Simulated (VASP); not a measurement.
# CdTe (F-43m) in VASP: a series of runs, part 2 of 2

VASP 6.6.1. The steps go on from the part before.

### 3 Single point, PBE, non-collinear spin, zero start, spin-orbit coupling (37.35 Å³/atom)

This run uses another cell than the first one, of 37.35 Å³/atom.

Contents of INCAR:

```
SYSTEM = CdTe
  PREC = Accurate
  ENCUT = 500
  EDIFF = 1E-6
  ISMEAR = 0
  SIGMA = 0.01
  LREAL = .FALSE.
  LASPH = .TRUE.
  NELM = 200
  ALGO = Normal
  ISIF = 2
  LWAVE = .FALSE.
  LCHARG = .TRUE.
  MAGMOM = 0 0 0 0 0 0
  LORBIT = 11
  LSORBIT = .TRUE.
  GGA_COMPAT = .FALSE.
  LORBMOM = .TRUE.
  GGA = PE
  LVHAR = .TRUE.
  NBANDS = 30
```

Contents of KPOINTS:

```
Automatic mesh
0
G
  10 10 10
  0 0 0
```

Contents of POSCAR:

```
CdTe
1.0
    0.0000000000      3.3428409027      3.3428409027
    3.3428409027      0.0000000000      3.3428409027
    3.3428409027      3.3428409027      0.0000000000
Cd Te
1 1
Direct
    0.0000000000      0.0000000000      0.0000000000
    0.2500000000      0.2500000000      0.2500000000
```

Potentials or basis: VASP PAW PBE potentials, release 64 (Cd, Te).

Launch:

```
$ cat potpaw_PBE.64/Cd/POTCAR potpaw_PBE.64/Te/POTCAR > POTCAR
$ mpirun -np 1 vasp_ncl > vasp.out
```

OUTCAR:

```text
SYSTEM = CdTe
   PREC = Accurate
   ENCUT = 500
   EDIFF = 1E-6
   ISMEAR = 0
   LREAL = .FALSE.
   LASPH = .TRUE.
   NELM = 200
   ISIF = 2
   LORBIT = 11
   LSORBIT = .TRUE.
   GGA = PE

 ion  position               nearest neighbor table
   1  0.000  0.000  0.000-   2 2.89   2 2.89   2 2.89   2 2.89
   2  0.250  0.250  0.250-   1 2.89   1 2.89   1 2.89   1 2.89

  LATTYP: Found a face centered cubic cell.
 ALAT       =     6.6856818054

  Lattice vectors:

 A1 = (   0.0000000000,   3.3428409027,   3.3428409027)
 A2 = (   3.3428409027,   0.0000000000,   3.3428409027)
 A3 = (   3.3428409027,   3.3428409027,   0.0000000000)

Analysis of symmetry for initial positions (statically):
=====================================================================
 Subroutine PRICEL returns:
 Original cell was already a primitive cell.

 Routine SETGRP: Setting up the symmetry group for a
 face centered cubic supercell.

 Subroutine GETGRP returns: Found 24 space group operations
 (whereof 24 operations were pure point group operations)
 out of a pool of 48 trial point group operations.

The static configuration has the point symmetry T_d .

Analysis of symmetry for dynamics (positions and initial velocities):
=====================================================================
 Subroutine PRICEL returns:
 Original cell was already a primitive cell.

 Routine SETGRP: Setting up the symmetry group for a
 face centered cubic supercell.

 Subroutine GETGRP returns: Found 24 space group operations
 (whereof 24 operations were pure point group operations)
 out of a pool of 48 trial point group operations.

The dynamic configuration has the point symmetry T_d .

Analysis of structural, dynamic, and magnetic symmetry:
=====================================================================
 Subroutine PRICEL returns:
 Original cell was already a primitive cell.

 Routine SETGRP: Setting up the symmetry group for a
[... 1000 lines left out ...]

 # of ion     p       d       tot
 ----------------------------------------
  1        -0.000  -0.000  -0.000
  2        -0.000  -0.000  -0.000
 ----------------------------------------
           -0.000  -0.000  -0.000

 orbital moment (z)

 # of ion     p       d       tot
 ----------------------------------------
  1         0.000  -0.000  -0.000
  2         0.000   0.000   0.000
 ----------------------------------------
            0.000  -0.000  -0.000

 Spin-Orbit-Coupling matrix elements

 Ion:    1  E_soc:     -0.0585611
 l=   1
     0.0000000    -0.0028473    -0.0028473
    -0.0028473     0.0000000    -0.0028473
    -0.0028473    -0.0028473     0.0000000
 l=   2
     0.0000000    -0.0013780     0.0000000    -0.0013780    -0.0055348
    -0.0013780     0.0000000    -0.0041511    -0.0013780    -0.0013837
     0.0000000    -0.0041511     0.0000000    -0.0041511     0.0000000
    -0.0013780    -0.0013780    -0.0041511     0.0000000    -0.0013837
    -0.0055348    -0.0013837     0.0000000    -0.0013837     0.0000000
 l=   3
     0.0000000     0.0000000     0.0000000     0.0000000     0.0000000     0.0000000     0.0000000
     0.0000000     0.0000000     0.0000000     0.0000000     0.0000000     0.0000000     0.0000000
     0.0000000     0.0000000     0.0000000     0.0000000     0.0000000     0.0000000     0.0000000
     0.0000000     0.0000000     0.0000000     0.0000000     0.0000000     0.0000000     0.0000000
     0.0000000     0.0000000     0.0000000     0.0000000     0.0000000     0.0000000     0.0000000
     0.0000000     0.0000000     0.0000000     0.0000000     0.0000000     0.0000000     0.0000000
     0.0000000     0.0000000     0.0000000     0.0000000     0.0000000     0.0000000     0.0000000

 Ion:    2  E_soc:     -0.2008682
 l=   1
     0.0000000    -0.0334178    -0.0334178
    -0.0334178     0.0000000    -0.0334178
    -0.0334178    -0.0334178     0.0000000
 l=   2
     0.0000000    -0.0000260     0.0000000    -0.0000260    -0.0000342
    -0.0000260     0.0000000    -0.0000257    -0.0000260    -0.0000086
     0.0000000    -0.0000257     0.0000000    -0.0000257     0.0000000
    -0.0000260    -0.0000260    -0.0000257     0.0000000    -0.0000086
    -0.0000342    -0.0000086     0.0000000    -0.0000086     0.0000000
 l=   3
     0.0000000     0.0000000     0.0000000     0.0000000     0.0000000     0.0000000     0.0000000
     0.0000000     0.0000000     0.0000000     0.0000000     0.0000000     0.0000000     0.0000000
     0.0000000     0.0000000     0.0000000     0.0000000     0.0000000     0.0000000     0.0000000
     0.0000000     0.0000000     0.0000000     0.0000000     0.0000000     0.0000000     0.0000000
     0.0000000     0.0000000     0.0000000     0.0000000     0.0000000     0.0000000     0.0000000
     0.0000000     0.0000000     0.0000000     0.0000000     0.0000000     0.0000000     0.0000000
     0.0000000     0.0000000     0.0000000     0.0000000     0.0000000     0.0000000     0.0000000

 total charge

# of ion       s       p       d       tot
------------------------------------------
    1        0.461   0.268   9.533  10.262
    2        1.356   2.017   0.016   3.389
--------------------------------------------------
tot          1.816   2.286   9.550  13.652

 magnetization (x)

# of ion       s       p       d       tot
------------------------------------------
    1        0.000   0.000  -0.000   0.000
    2       -0.000   0.000   0.000  -0.000
--------------------------------------------------
tot         -0.000   0.000  -0.000   0.000

 magnetization (y)

# of ion       s       p       d       tot
------------------------------------------
    1       -0.000   0.000   0.000  -0.000
    2       -0.000  -0.000   0.000  -0.000
--------------------------------------------------
tot         -0.000   0.000   0.000  -0.000

 magnetization (z)

# of ion       s       p       d       tot
------------------------------------------
    1       -0.000   0.000  -0.000  -0.000
    2        0.000   0.000   0.000   0.000
--------------------------------------------------
tot         -0.000   0.000  -0.000  -0.000
```

OSZICAR:

```text
N       E                     dE             d eps       ncg     rms          rms(c)
DAV:   1     0.107297634155E+03    0.10730E+03   -0.77365E+03  4380   0.998E+02
DAV:   2     0.119910523501E+00   -0.10718E+03   -0.10289E+03  4862   0.254E+02
DAV:   3    -0.510682331760E+01   -0.52267E+01   -0.51948E+01  5134   0.565E+01
DAV:   4    -0.517550153791E+01   -0.68678E-01   -0.68659E-01  5458   0.571E+00
DAV:   5    -0.517633438156E+01   -0.83284E-03   -0.83282E-03  5082   0.636E-01    0.531E+00
DAV:   6    -0.494711114506E+01    0.22922E+00   -0.36655E-01  4676   0.735E+00    0.423E+00
DAV:   7    -0.493393871032E+01    0.13172E-01   -0.11909E-01  4932   0.217E+00    0.214E+00
DAV:   8    -0.493480388353E+01   -0.86517E-03   -0.74070E-03  4840   0.835E-01    0.951E-01
DAV:   9    -0.493505361689E+01   -0.24973E-03   -0.53285E-04  5046   0.230E-01    0.293E-01
DAV:  10    -0.493529467024E+01   -0.24105E-03   -0.40294E-04  4782   0.169E-01    0.549E-02
DAV:  11    -0.493532662387E+01   -0.31954E-04   -0.30052E-05  5130   0.554E-02    0.223E-02
DAV:  12    -0.493535104367E+01   -0.24420E-04   -0.37204E-05  4734   0.341E-02    0.195E-02
DAV:  13    -0.493535126289E+01   -0.21922E-06   -0.54304E-07  4434   0.531E-03
   1 F= -.49353513E+01 E0= -.49353513E+01  d E =-.368075E-43  mag=     0.0000     0.0000    -0.0000
```

It took 8.1 min on 1 thread of Oxide Virtual Turin-like, shared host; peak memory 0.48 GiB.

Results:

```yaml
Free_energy: -4.9354 eV
Pressure: -0.8 GPa
Net_moment: 0.00 μB per cell
Valence_electrons_inside_the_program's_atomic_spheres: Cd 10.26; Te 3.39
```

Moments on the atoms (μB; x, y, z):
```
Cd  0.00 0.00 0.00
Te  0.00 0.00 0.00
```
